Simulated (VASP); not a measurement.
Set up this calculation in VASP 6.6.1, as the native input.

```
Task                   : single point
Functional             : PBEsol
Potentials or basis    : VASP PAW PBE potentials, release 64 (Al, Cu)
Cutoff                 : 600 eV
k mesh                 : 6 × 6 × 6
Occupations            : gaussian, width 0.05 eV
Spin                   : no spin polarisation
Dipole correction      : no
Further INCAR settings : ALGO = Normal; EDIFF = 1e-06; NBANDS = 26
```

The structure of AlCu3 lies in POSCAR:

```
AlCu3
1.0
    0.0000000000      2.8838739091      2.8838739091
    2.8838739091      0.0000000000      2.8838739091
    2.8838739091      2.8838739091      0.0000000000
Al Cu
1 3
Direct
    0.0000000000      0.0000000000      0.0000000000
    0.5000000000      0.5000000000      0.5000000000
    0.2500000000      0.2500000000      0.2500000000
    0.7500000000      0.7500000000      0.7500000000
```

These files were run (other wordings do the same):

INCAR

```
PREC = Accurate
ENCUT = 600
EDIFF = 1E-6
ISMEAR = 0
SIGMA = 0.05
LREAL = False
LASPH = True
NELM = 120
ALGO = Normal
ISIF = 2
LWAVE = False
LCHARG = False
GGA = PS
NBANDS = 26
GGA_COMPAT = False
```

KPOINTS

```
regular mesh
0
Gamma
  6 6 6
```

Potentials or basis: VASP PAW PBE potentials, release 64 (Al, Cu).

The run is started by

```console
$ cat potpaw_PBE.64/Al/POTCAR potpaw_PBE.64/Cu/POTCAR > POTCAR
$ mpirun -np 1 vasp_std > vasp.out
```

Results of the run:

```yaml
Pressure: 0.7 GPa
Band_gap_on_the_k_mesh: zero (bands 18 and 19 overlap by 5.88 eV)
```

Caveat: the PAW data sets were made with another functional, which shifts forces and pressure a little.

Wall time 34 s on 1 thread of Intel Xeon 8481C, with other jobs on the host, peak memory 0.2 GiB.
